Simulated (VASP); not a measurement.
# BP (F-43m) in VASP: a series of runs

BP is run at these levels: PBE, PBEsol, LDA; tasks: dielectric tensor, elastic constants, density of states.

Program: VASP 6.6.1. These are calculated values, not measurements. Logs are shortened: lines on timing, memory, paths and dates and some standing lists are left out, and cuts for length are marked.

## 1. The cell of the first run

The structure is cubic, space group F-43m (No. 216). The conventional cell has a = 4.538 Å, b = 4.538 Å, c = 4.538 Å, α = 90.00°, β = 90.00°, γ = 90.00°. P (site symmetry -43m) has 4 B at 1.97 Å within 2.6 Å. Within 2.6 Å of B (site symmetry -43m) lie 4 P at 1.97 Å.

## 2. Dielectric tensor, PBE

Input file INCAR:

```
SYSTEM = BP
  PREC = Accurate
  ENCUT = 520
  EDIFF = 1E-8
  ISMEAR = 0
  SIGMA = 0.01
  LREAL = .False.
  LASPH = .True.
  NELM = 60
  ALGO = Normal
  ISIF = 2
  LWAVE = .False.
  LCHARG = .False.
  GGA = PE
  LEPSILON = .True.
```

Input file KPOINTS:

```
Automatic mesh
0
Gamma
  10 10 10
  0 0 0
```

Input file POSCAR:

```
BP
1.0
    0.0000000000      2.2690000000      2.2690000000
    2.2690000000      0.0000000000      2.2690000000
    2.2690000000      2.2690000000      0.0000000000
P B
1 1
Direct
    0.7500000000      0.7500000000      0.7500000000
    0.0000000000      0.0000000000      0.0000000000
```

Potentials or basis: VASP PAW PBE potentials, release 64 (P, B).

On the command line:

```sh
> cat potpaw_PBE.64/P/POTCAR potpaw_PBE.64/B/POTCAR > POTCAR
> mpirun -np 1 vasp_std > vasp.out
```

OUTCAR:

```text
SYSTEM = BP
   PREC = Accurate
   ENCUT = 520
   EDIFF = 1E-8
   ISMEAR = 0
   LREAL = .False.
   LASPH = .True.
   NELM = 60
   ISIF = 2
   GGA = PE
   LEPSILON = .True.

 ion  position               nearest neighbor table
   1  0.750  0.750  0.750-   2 1.97   2 1.97   2 1.97   2 1.97
   2  0.000  0.000  0.000-   1 1.97   1 1.97   1 1.97   1 1.97

  LATTYP: Found a face centered cubic cell.
 ALAT       =     4.5380000000

  Lattice vectors:

 A1 = (   0.0000000000,   2.2690000000,   2.2690000000)
 A2 = (   2.2690000000,   0.0000000000,   2.2690000000)
 A3 = (   2.2690000000,   2.2690000000,   0.0000000000)

Analysis of symmetry for initial positions (statically):
=====================================================================
 Subroutine PRICEL returns:
 Original cell was already a primitive cell.

 Routine SETGRP: Setting up the symmetry group for a
 face centered cubic supercell.

 Subroutine GETGRP returns: Found 24 space group operations
 (whereof 24 operations were pure point group operations)
 out of a pool of 48 trial point group operations.

The static configuration has the point symmetry T_d .

Analysis of symmetry for dynamics (positions and initial velocities):
=====================================================================
 Subroutine PRICEL returns:
 Original cell was already a primitive cell.

 Routine SETGRP: Setting up the symmetry group for a
 face centered cubic supercell.

 Subroutine GETGRP returns: Found 24 space group operations
 (whereof 24 operations were pure point group operations)
 out of a pool of 48 trial point group operations.

The dynamic configuration has the point symmetry T_d .

 Subroutine INISYM returns: Found 24 space group operations
 (whereof 24 operations are pure point group operations),
 and found     1 'primitive' translations

----------------------------------------------------------------------------------------

                                     Primitive cell

  volume of cell :      23.3633

  direct lattice vectors                    reciprocal lattice vectors
     0.000000000  2.269000000  2.269000000    -0.220361393  0.220361393  0.220361393
     2.269000000  0.000000000  2.269000000     0.220361393 -0.220361393  0.220361393
     2.269000000  2.269000000  0.000000000     0.220361393  0.220361393 -0.220361393

  length of vectors
     3.208850573  3.208850573  3.208850573     0.381677128  0.381677128  0.381677128

  position of ions in fractional coordinates (direct lattice)
     0.750000000  0.750000000  0.750000000
     0.000000000  0.000000000  0.000000000

  ion indices of the primitive-cell ions
   primitive index   ion index
                 1           1
                 2           2

----------------------------------------------------------------------------------------

 KPOINTS: Automatic mesh

Automatic generation of k-mesh.
 Grid dimensions read from file:
 generate k-points for:   10   10   10

 Generating k-lattice:

  Cartesian coordinates                     Fractional coordinates (reciprocal lattice)
    -0.022036139  0.022036139  0.022036139     0.100000000  0.000000000  0.000000000
     0.022036139 -0.022036139  0.022036139     0.000000000  0.100000000  0.000000000
     0.022036139  0.022036139 -0.022036139     0.000000000  0.000000000  0.100000000

[... 74 lines left out ...]
   IMIX   =      4    mixing-type and parameters
     AMIX     =   0.40;   BMIX     =  1.00
     AMIX_MAG =   1.60;   BMIX_MAG =  1.00
  volume/ion in A,a.u.               =      11.68        78.83
  Fermi-wavevector in a.u.,A,eV,Ry     =   1.145320  2.164342 17.847562  1.311759
  Thomas-Fermi vector in A             =   2.282009
   LORBIT       =      0    0 simple, 1 ext, 2 COOP (PROOUT), +10 PAW based schemes
   GGA     = PE    functional components
   LHFCALC =     F    Hartree Fock is set to
   AEXX    =    0.0000 exact exchange contribution
   IVDW    =     0    specifies the selected vdW correction
   LEPSILON=     T    determine dielectric tensor
   LRPA    =     F    only Hartree local field effects (RPA)
 non-spin polarized calculation
 Gauss-broadening in eV      SIGMA  =   0.01
  energy-cutoff  :      520.00
  volume of cell :       23.36
 maximum number of plane-waves:       639
   NGX = 11   NGY = 11   NGZ = 11

--------------------------------------- Ionic step        1  -------------------------------------------

 number of electron       8.0000000 magnetization

 E-fermi :   7.4871     XC(G=0): -10.9072

 val. band max:        7.4328380139   @ k =   0.0000   0.0000   0.0000
 cond. band min:       8.6721224947   @ k =   0.4000   0.4000   0.0000
 fundamental gap:      1.2392844808
 Fermi energy:         7.4870723420

 k-point     1 :       0.0000    0.0000    0.0000
  band No.  band energies     occupation
      1      -8.0276      2.00000
      2       7.4328      2.00000
      3       7.4328      2.00000
      4       7.4328      2.00000
      5      10.8335      0.00000
      6      10.8335      0.00000
      7      10.8335      0.00000
      8      14.8071      0.00000
[... 243 lines left out ...]
 k-point    24 :       0.4000    0.3000    0.0000
  band No.  band energies     occupation
      1      -5.0880      2.00000
      2       1.2727      2.00000
      3       3.3844      2.00000
      4       3.9175      2.00000
      5       9.2444      0.00000
      6      11.0561      0.00000
      7      16.9122      0.00000
      8      16.9205      0.00000

 [... further k-points ...]

  FORCE on cell =-STRESS in cart. coord.  units (eV):
  Direction    XX          YY          ZZ          XY          YZ          ZX
  --------------------------------------------------------------------------------------
  -------------------------------------------------------------------------------------
  Total        0.1311124      0.1311124      0.1311124     -0.0000000     -0.0000000     -0.0000000
  in kB        8.9912698      8.9912698      8.9912698     -0.0000000     -0.0000000     -0.0000000
  external PRESSURE =       8.9912698 kB  Pullay stress =       0.0000000 kB

 VOLUME and BASIS-vectors are now :
 -----------------------------------------------------------------------------
  energy-cutoff  :      520.00
  volume of cell :       23.36
      direct lattice vectors                 reciprocal lattice vectors
     0.000000000  2.269000000  2.269000000    -0.220361393  0.220361393  0.220361393
     2.269000000  0.000000000  2.269000000     0.220361393 -0.220361393  0.220361393
     2.269000000  2.269000000  0.000000000     0.220361393  0.220361393 -0.220361393

 POSITION                                       TOTAL-FORCE (eV/Angst)
 -----------------------------------------------------------------------------------
      3.40350      3.40350      3.40350         0.000000      0.000000      0.000000
      0.00000      0.00000      0.00000        -0.000000     -0.000000     -0.000000
 -----------------------------------------------------------------------------------
    total drift:                               -0.000000     -0.000000     -0.000000

  FREE ENERGIE OF THE ION-ELECTRON SYSTEM (eV)
  ---------------------------------------------------
  free  energy   TOTEN  =       -12.9304808790 eV

  energy  without entropy=      -12.9304808790  energy(sigma->0) =      -12.93048088

 HEAD OF MICROSCOPIC STATIC DIELECTRIC TENSOR (INDEPENDENT PARTICLE, excluding Hartree and local field effects)
 ------------------------------------------------------
           9.616501    -0.000000    -0.000000
           0.000000     9.616501    -0.000000
          -0.000000     0.000000     9.616501
 ------------------------------------------------------

 Free energy of the ion-electron system (eV)
  ---------------------------------------------------
  ---------------------------------------------------
  free energy    TOTEN  =        -0.57141234 eV

  energy without entropy =       -0.57141234

------------------------ aborting loop because EDIFF is reached ----------------------------------------

--------------------------------------- Ionic step        2  -------------------------------------------

------------------------ aborting loop because EDIFF is reached ----------------------------------------

--------------------------------------- Ionic step        3  -------------------------------------------

 Free energy of the ion-electron system (eV)
  ---------------------------------------------------
  ---------------------------------------------------
  free energy    TOTEN  =        -0.57141256 eV

  energy without entropy =       -0.57141256

------------------------ aborting loop because EDIFF is reached ----------------------------------------

 PIEZOELECTRIC TENSOR FIELD DIRECTION 3  (e Angst)
 -----------------------------------------------------------------------------
    -0.00059 -0.16096  0.00000           ( -0.00000 -0.07699  0.00000)
    -0.16096 -0.00059  0.00000           ( -0.07699 -0.00000  0.00000)
     0.00000  0.00000  0.00007           (  0.00000  0.00000 -0.00000)

 PIEZOELECTRIC TENSOR FIELD DIRECTION 3  (C/m^2)
 -----------------------------------------------------------------------------
    -0.00040 -0.11038  0.00000
    -0.11038 -0.00040  0.00000
     0.00000  0.00000  0.00005

 MACROSCOPIC STATIC DIELECTRIC TENSOR (including local field effects in DFT)
 ------------------------------------------------------
           9.270919     0.000000     0.000000
          -0.000000     9.270919     0.000000
          -0.000000     0.000000     9.270919
 ------------------------------------------------------

 PIEZOELECTRIC TENSOR (including local field effects)  for field in x, y, z        (e  Angst)
          XX          YY          ZZ          XY          YZ          ZX
  --------------------------------------------------------------------------------
  x     0.00000    -0.00000    -0.00000     0.00000    -0.15680     0.00000
  y     0.00000    -0.00000     0.00000     0.00000     0.00000    -0.15680
  z     0.00000    -0.00000     0.00000    -0.15680     0.00000     0.00000

 PIEZOELECTRIC TENSOR (including local field effects)  for field in x, y, z        (C/m^2)
          XX          YY          ZZ          XY          YZ          ZX
  --------------------------------------------------------------------------------
  x     0.00000    -0.00000    -0.00000     0.00000    -0.10753     0.00000
  y     0.00000    -0.00000     0.00000     0.00000     0.00000    -0.10753
  z     0.00000    -0.00000     0.00000    -0.10753     0.00000     0.00000

 BORN EFFECTIVE CHARGES (including local field effects) (in |e|, cummulative output)
 ---------------------------------------------------------------------------------
 ion    1
    1     0.49426     0.00000     0.00000
    2     0.00000     0.49426     0.00000
    3     0.00000     0.00000     0.49426
 ion    2
    1    -0.49426    -0.00000    -0.00000
    2     0.00000    -0.49426     0.00000
    3     0.00000     0.00000    -0.49426
```

It took 50 s on 1 thread of Intel Xeon 6975P-C (Granite Rapids), shared host; peak memory 0.2 GiB.

What came out:

- Band gap on the k mesh: 1.24 eV, indirect (least direct gap 3.40 eV)
- Electronic dielectric tensor (diagonal): 9.27
- Born charges (mean of the diagonal): P +0.49; B -0.49 e

Electronic dielectric tensor:
```
9.27 0.00 0.00
0.00 9.27 0.00
0.00 0.00 9.27
```

Born effective charge tensors (e):
atom 1, P
```
0.49 0.00 0.00
0.00 0.49 0.00
0.00 0.00 0.49
```
atom 2, B
```
-0.49  0.00  0.00
 0.00 -0.49  0.00
 0.00  0.00 -0.49
```

## 3. Elastic constants, PBEsol

Input file INCAR:

```
ALGO = Normal ; EDIFF = 1E-8
ENCUT = 600 ; GGA = PS
IBRION = 6 ; ISIF = 3
ISMEAR = 0 ; LASPH = True
LCHARG = False ; LREAL = False
LWAVE = False ; NELM = 80
NFREE = 2 ; NSW = 1
POTIM = 0.015 ; PREC = Accurate
SIGMA = 0.01
```

Input file KPOINTS:

```
k-points
0
Gamma
  8 8 8
```

POSCAR is that of step 2.

Potentials or basis: VASP PAW PBE potentials, release 64 (P, B).

On the command line:

```sh
> cat potpaw_PBE.64/P/POTCAR potpaw_PBE.64/B/POTCAR > POTCAR
> mpirun -np 1 vasp_std > vasp.out
```

Run time: 2.2 min. Hardware: 1 thread of Intel Xeon 6975P-C (Granite Rapids), shared host; peak memory 0.22 GiB.

It converged, with:

| Item | Value |
| --- | --- |
| Elastic constants C11, C12, C44 | 337, 75, 184 GPa |
| Voigt bulk modulus | 162 GPa |
| Highest phonon frequency at Γ, LO-TO splitting left out | 801 cm⁻¹ |

Phonon frequencies in cm⁻¹ (negative: imaginary):
```tsv
q point	frequencies
(0.000, 0.000, 0.000)	0 0 0 801 801 801
```

Elastic tensor in Voigt notation (GPa, in the Cartesian axes of the cell as first typed):
```
337  75  75   0   0   0
 75 337  75   0   0   0
 75  75 337   0   0   0
  0   0   0 184   0   0
  0   0   0   0 184   0
  0   0   0   0   0 184
```

Clamped-ion elastic tensor (GPa):
```
337  75  75   0   0   0
 75 337  75   0   0   0
 75  75 337   0   0   0
  0   0   0 205   0   0
  0   0   0   0 205   0
  0   0   0   0   0 205
```

Note on the elastic constants: the cell is under a tension of 1.8 GPa (a pressure of −1.8 GPa), the mean of the first three numbers on OUTCAR's first "in kB" line. That line isn't among those quoted here. By the convention of its IBRION = 6 tables, VASP leaves the pressure out of the nine constants of the upper-left block (C11, C12, …, C33). The slopes of stress against strain, which give the moduli and decide stability, include it. So 1.8 GPa was taken from those nine, and the others, such as C44, are unchanged. That makes C11 337 GPa in place of 339, and the Voigt bulk modulus 162 GPa in place of 164.

Caveat: the cell is under stress, which shifts elastic constants; the PAW data sets were made with another functional, which shifts forces and pressure a little.

(Part 1 of 2 ends here.)
